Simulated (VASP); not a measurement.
# Yb (Im-3m) in VASP: notebook

The runs below take Yb through single point, with r2SCAN.

Everything below comes from runs of VASP 6.6.1. Logs are shortened: lines on timing, memory, paths and dates and some standing lists are left out, and cuts for length are marked.

## (1) The cell of the first run

The structure is cubic, space group Im-3m (No. 229). The conventional cell has a = 4.077 Å, b = 4.077 Å, c = 4.077 Å, α = 90.00°, β = 90.00°, γ = 90.00°. Yb (site symmetry m-3m) has 14 Yb at 3.53 to 4.08 Å within 4.6 Å.

This isn't the form of Yb at room conditions, which is fcc.

## (2) Single point, r2SCAN

Contents of POSCAR:

```
Yb
1.0
   -2.0386685962      2.0386685962      2.0386685962
    2.0386685962     -2.0386685962      2.0386685962
    2.0386685962      2.0386685962     -2.0386685962
Yb
1
Direct
    0.0000000000      0.0000000000      0.0000000000
```

Contents of INCAR.step1:

```
ALGO = Normal ; EDIFF = 1E-4
ENCUT = 520 ; GGA = PE
ISMEAR = -1 ; LASPH = T
LCHARG = F ; LREAL = F
LWAVE = T ; NBANDS = 18
NELM = 100 ; PREC = Accurate
SIGMA = 0.1
```

Contents of INCAR.step2:

```
ALGO = Normal ; EDIFF = 1E-6
ENCUT = 520 ; ISIF = 2
ISMEAR = -1 ; ISTART = 1
LASPH = T ; LCHARG = F
LMIXTAU = T ; LREAL = F
LWAVE = F ; METAGGA = R2SCAN
NBANDS = 18 ; NELM = 100
PREC = Accurate ; SIGMA = 0.1
```

Contents of KPOINTS:

```
k-points
0
Gamma
  10 10 10
```

Potentials or basis: VASP PAW PBE potentials, release 64 (Yb).

The run is started by

```sh
$ cat potpaw_PBE.64/Yb/POTCAR > POTCAR
$ cp INCAR.step1 INCAR
$ mpirun -np 1 vasp_std > vasp.out
$ cp INCAR.step2 INCAR
$ mpirun -np 1 vasp_std > vasp.out
```

OUTCAR:

```text
EDIFF = 1E-6
   ENCUT = 520
   ISIF = 2
   ISMEAR = -1
   ISTART = 1
   LASPH = T
   LREAL = F
   METAGGA = R2SCAN
   NELM = 100
   PREC = Accurate

 ion  position               nearest neighbor table
   1  0.000  0.000  0.000-

  LATTYP: Found a body centered cubic cell.
 ALAT       =     4.0773371924

  Lattice vectors:

 A1 = (  -2.0386685962,   2.0386685962,   2.0386685962)
 A2 = (   2.0386685962,  -2.0386685962,   2.0386685962)
 A3 = (   2.0386685962,   2.0386685962,  -2.0386685962)

Analysis of symmetry for initial positions (statically):
=====================================================================
 Subroutine PRICEL returns:
 Original cell was already a primitive cell.

 Routine SETGRP: Setting up the symmetry group for a
 body centered cubic supercell.

 Subroutine GETGRP returns: Found 48 space group operations
 (whereof 48 operations were pure point group operations)
 out of a pool of 48 trial point group operations.

The static configuration has the point symmetry O_h .

Analysis of symmetry for dynamics (positions and initial velocities):
=====================================================================
 Subroutine PRICEL returns:
 Original cell was already a primitive cell.

 Routine SETGRP: Setting up the symmetry group for a
 body centered cubic supercell.

 Subroutine GETGRP returns: Found 48 space group operations
 (whereof 48 operations were pure point group operations)
 out of a pool of 48 trial point group operations.

The dynamic configuration has the point symmetry O_h .

 Subroutine INISYM returns: Found 48 space group operations
 (whereof 48 operations are pure point group operations),
 and found     1 'primitive' translations

----------------------------------------------------------------------------------------

                                     Primitive cell

  volume of cell :      33.8922

  direct lattice vectors                    reciprocal lattice vectors
    -2.038668596  2.038668596  2.038668596     0.000000000  0.245258107  0.245258107
     2.038668596 -2.038668596  2.038668596     0.245258107  0.000000000  0.245258107
     2.038668596  2.038668596 -2.038668596     0.245258107  0.245258107  0.000000000

  length of vectors
     3.531077588  3.531077588  3.531077588     0.346847341  0.346847341  0.346847341

  position of ions in fractional coordinates (direct lattice)
     0.000000000  0.000000000  0.000000000

  ion indices of the primitive-cell ions
   primitive index   ion index
                 1           1

----------------------------------------------------------------------------------------

 KPOINTS: k-points

Automatic generation of k-mesh.
 Grid dimensions read from file:
 generate k-points for:   10   10   10

 Generating k-lattice:

  Cartesian coordinates                     Fractional coordinates (reciprocal lattice)
     0.000000000  0.024525811  0.024525811     0.100000000  0.000000000  0.000000000
     0.024525811  0.000000000  0.024525811     0.000000000  0.100000000  0.000000000
     0.024525811  0.024525811  0.000000000     0.000000000  0.000000000  0.100000000

  Length of vectors
     0.034684734  0.034684734  0.034684734

  Shift w.r.t. Gamma in fractional coordinates (k-lattice)
     0.000000000  0.000000000  0.000000000

 Subroutine IBZKPT returns following result:
 ===========================================

 Found     47 irreducible k-points:

 Following reciprocal coordinates:
            Coordinates               Weight
  0.000000  0.000000  0.000000      1.000000
  0.100000  0.000000  0.000000     12.000000
  0.200000  0.000000  0.000000     12.000000
  0.300000  0.000000  0.000000     12.000000
  0.400000  0.000000  0.000000     12.000000
  0.500000  0.000000  0.000000      6.000000
[... 16 lines left out ...]
  0.300000  0.300000  0.100000      8.000000
 -0.300000  0.300000  0.100000     24.000000
 [... further k-points ...]
   k-points           NKPTS =     47   k-points in BZ     NKDIM =     47   number of bands    NBANDS=     18
   number of dos      NEDOS =    301   number of ions     NIONS =      1
   total plane-waves  NPLWV =  21952
   dimension x,y,z NGX =    28 NGY =   28 NGZ =   28
   dimension x,y,z NGXF=    56 NGYF=   56 NGZF=   56
   ions per type =               1
   NGX,Y,Z   is equivalent  to a cutoff of  13.18, 13.18, 13.18 a.u.
   NGXF,Y,Z  is equivalent  to a cutoff of  26.37, 26.37, 26.37 a.u.
 SYSTEM =  unknown system
   PREC   = accura    normal or accurate (medium, high low for compatibility)
   ISTART =      1    job   : 0-new  1-cont  2-samecut
   ICHARG =      0    charge: 1-file 2-atom 10-const
   ISPIN  =      1    spin polarized calculation?
   LNONCOLLINEAR =      F non collinear calculations
   LSORBIT =      F    spin-orbit coupling
   LASPH  =      T    aspherical Exc in radial PAW
   ENCUT  =  520.0 eV  38.22 Ry    6.18 a.u.   6.57  6.57  6.57*2*pi/ulx,y,z
   NELM   =    100;   NELMIN=  2; NELMDL=  0     # of ELM steps
   EDIFF  = 0.1E-05   stopping-criterion for ELM
   LREAL  =      F    real-space projection
[... 7 lines left out ...]
   TEBEG  =    0.0;   TEEND  =   0.0 temperature during run
   PSTRESS=    0.0 pullay stress
   NELECT =      24.0000    total number of electrons
   NUPDOWN=      -1.0000    fix difference up-down
   EMIN   =  10.00;   EMAX   =-10.00  energy-range for DOS
   EFERMI =   0.00;   METHOD = LEGACY
   ISMEAR =    -1;   SIGMA  =   0.10  broadening in eV -4-tet -1-fermi 0-gaus
   EFERMI_NEDOS =   21; number of points for ismear=-14 and -15
   IALGO  =     38    algorithm
   IMIX   =      4    mixing-type and parameters
     AMIX     =   0.40;   BMIX     =  1.00
     AMIX_MAG =   1.60;   BMIX_MAG =  1.00
  volume/ion in A,a.u.               =      33.89       228.72
  Fermi-wavevector in a.u.,A,eV,Ry     =   1.459190  2.757470 28.970021  2.129236
  Thomas-Fermi vector in A             =   2.575787
   LORBIT       =      0    0 simple, 1 ext, 2 COOP (PROOUT), +10 PAW based schemes
   METAGGA = R2SCAN    functional components
   LHFCALC =     F    Hartree Fock is set to
   AEXX    =    0.0000 exact exchange contribution
   IVDW    =     0    specifies the selected vdW correction
   LEPSILON=     F    determine dielectric tensor
   LRPA    =     F    only Hartree local field effects (RPA)
 non-spin polarized calculation
  energy-cutoff  :      520.00
  volume of cell :       33.89
 maximum number of plane-waves:       939
 NGX is ok and might be reduce to    28

 number of electron      24.0000008 magnetization

 Free energy of the ion-electron system (eV)
  ---------------------------------------------------
  ext. energy  EPLUGINS =         0.00000000
  ---------------------------------------------------
  free energy    TOTEN  =       -35.59190939 eV

  energy without entropy =      -35.51014590  energy(sigma->0) =      -35.55102764

 E-fermi :   1.7243     XC(G=0): -10.4129

 val. band max:        1.6870786126   @ k =  -0.4000  -0.4000   0.2000
 cond. band min:       1.8411841425   @ k =   0.3000   0.2000   0.2000
 fundamental gap:      0.1541055298
 Fermi energy:         1.7243433088

 k-point     1 :       0.0000    0.0000    0.0000
  band No.  band energies     occupation
      1     -51.6725      2.00000
      2     -23.1779      2.00000
      3     -23.1779      2.00000
      4     -23.1778      2.00000
      5      -3.7602      2.00000
      6       1.1553      1.99327
[... 10 lines left out ...]
     17       6.9749      0.00000
     18      13.2928      0.00000

 k-point     2 :       0.1000    0.0000    0.0000
  band No.  band energies     occupation
      1     -51.6701      2.00000
      2     -23.2191      2.00000
      3     -23.1907      2.00000
      4     -23.1781      2.00000
      5      -3.4917      2.00000
      6       1.1563      1.99320
[... 10 lines left out ...]
     17       6.9704      0.00000
     18      13.5660      0.00000

 k-point     3 :       0.2000    0.0000    0.0000
  band No.  band energies     occupation
      1     -51.6639      2.00000
      2     -23.3252      2.00000
      3     -23.2239      2.00000
      4     -23.1787      2.00000
      5      -2.7335      2.00000
      6       1.1600      1.99294
[... 10 lines left out ...]
     17       7.0203      0.00000
     18      13.7150      0.00000

 k-point     4 :       0.3000    0.0000    0.0000
  band No.  band energies     occupation
      1     -51.6562      2.00000
      2     -23.4526      2.00000
      3     -23.2647      2.00000
      4     -23.1794      2.00000
      5      -1.6388      2.00000
      6       1.1565      1.99318
[... 10 lines left out ...]
     17       7.3241      0.00000
     18      12.5656      0.00000

 k-point     5 :       0.4000    0.0000    0.0000
  band No.  band energies     occupation
      1     -51.6499      2.00000
      2     -23.5528      2.00000
      3     -23.2974      2.00000
      4     -23.1800      2.00000
      5      -0.5311      2.00000
      6       1.1462      1.99385
[... 10 lines left out ...]
     17       8.8177      0.00000
     18      11.2573      0.00000

 k-point     6 :       0.5000    0.0000    0.0000
  band No.  band energies     occupation
      1     -51.6476      2.00000
      2     -23.5904      2.00000
      3     -23.3098      2.00000
      4     -23.1802      2.00000
      5      -0.0112      2.00000
      6       1.1370      1.99439
[... 10 lines left out ...]
     17       9.7794      0.00000
     18      10.6949      0.00000

 k-point     7 :       0.1000    0.1000    0.0000
  band No.  band energies     occupation
      1     -51.6658      2.00000
      2     -23.2920      2.00000
      3     -23.2050      2.00000
      4     -23.1879      2.00000
      5      -2.9768      2.00000
      6       1.1552      1.99327
[... 10 lines left out ...]
     17       7.1423      0.00000
     18      13.9893      0.00000

 k-point     8 :       0.2000    0.1000   -0.0000
  band No.  band energies     occupation
      1     -51.6589      2.00000
      2     -23.4014      2.00000
      3     -23.2453      2.00000
      4     -23.1924      2.00000
      5      -2.0366      2.00000
      6       1.1549      1.99330
[... 10 lines left out ...]
     17       7.4002      0.00000
     18      13.0374      0.00000
[... 229 lines left out ...]
     17       7.3554      0.00000
     18      14.3460      0.00000

 k-point    20 :       0.2000    0.2000    0.1000
  band No.  band energies     occupation
      1     -51.6496      2.00000
      2     -23.5067      2.00000
      3     -23.3029      2.00000
      4     -23.2422      2.00000
      5      -0.0693      2.00000
      6       1.1701      1.99220
[... 10 lines left out ...]
     17       8.8674      0.00000
     18      10.4105      0.00000

 k-point    21 :       0.3000    0.2000    0.1000
  band No.  band energies     occupation
      1     -51.6467      2.00000
      2     -23.5044      2.00000
      3     -23.3611      2.00000
      4     -23.2521      2.00000
      5       0.8735      1.99960
      6       1.1648      1.99260
[... 10 lines left out ...]
     17       8.3751      0.00000
     18      10.5930      0.00000

 k-point    22 :      -0.2000    0.2000    0.1000
  band No.  band energies     occupation
      1     -51.6617      2.00000
      2     -23.3257      2.00000
      3     -23.2374      2.00000
      4     -23.2104      2.00000
      5      -2.4868      2.00000
      6       1.1446      1.99395
[... 10 lines left out ...]
     17       7.6224      0.00000
     18      13.5040      0.00000

 k-point    23 :       0.3000    0.3000    0.1000
  band No.  band energies     occupation
      1     -51.6458      2.00000
      2     -23.4377      2.00000
      3     -23.4376      2.00000
      4     -23.2647      2.00000
      5       1.0948      1.99632
      6       1.1692      1.99227
[... 10 lines left out ...]
     17       7.7535      0.00000
     18      11.4494      0.00000

 k-point    24 :      -0.3000    0.3000    0.1000
  band No.  band energies     occupation
      1     -51.6542      2.00000
      2     -23.4467      2.00000
      3     -23.2789      2.00000
      4     -23.2097      2.00000
      5      -1.4124      2.00000
      6       1.1414      1.99414
[... 10 lines left out ...]
     17       7.7098      0.00000
     18      11.9200      0.00000

 [... further k-points ...]

------------------------ aborting loop because EDIFF is reached ----------------------------------------

  FORCE on cell =-STRESS in cart. coord.  units (eV):
  Direction    XX          YY          ZZ          XY          YZ          ZX
  --------------------------------------------------------------------------------------
  -------------------------------------------------------------------------------------
  Total       -0.0536623     -0.0536623     -0.0536623      0.0000000      0.0000000      0.0000000
  in kB       -2.5367635     -2.5367635     -2.5367635      0.0000000      0.0000000      0.0000000
  external PRESSURE =      -2.5367635 kB  Pullay stress =       0.0000000 kB

 VOLUME and BASIS-vectors are now :
 -----------------------------------------------------------------------------
  energy-cutoff  :      520.00
  volume of cell :       33.89
      direct lattice vectors                 reciprocal lattice vectors
    -2.038668596  2.038668596  2.038668596     0.000000000  0.245258107  0.245258107
     2.038668596 -2.038668596  2.038668596     0.245258107  0.000000000  0.245258107
     2.038668596  2.038668596 -2.038668596     0.245258107  0.245258107  0.000000000

 POSITION                                       TOTAL-FORCE (eV/Angst)
 -----------------------------------------------------------------------------------
      0.00000      0.00000      0.00000        -0.000000      0.000000      0.000000
 -----------------------------------------------------------------------------------
    total drift:                               -0.000000     -0.000000     -0.000000

  FREE ENERGIE OF THE ION-ELECTRON SYSTEM (eV)
  ---------------------------------------------------
  free  energy   TOTEN  =       -35.5919093888 eV

  energy  without entropy=      -35.5101458984  energy(sigma->0) =      -35.55102764
```

Wall time 88 s (1 thread of Intel Xeon 6975P-C (Granite Rapids), shared host); peak memory 0.19 GiB.

Results:

```
Free energy            : -35.5919 eV
Pressure               : -0.3 GPa
Band gap on the k mesh : zero (bands 12 and 13 overlap by 0.63 eV)
```

Caveat: the PAW data sets were made with another functional, which shifts forces and pressure a little; spin-orbit coupling is left out, which moves the levels of the heavy elements.

[end of part 1 of 2]

The gap in the log of VASP goes by the Fermi energy; the results here count the filled bands.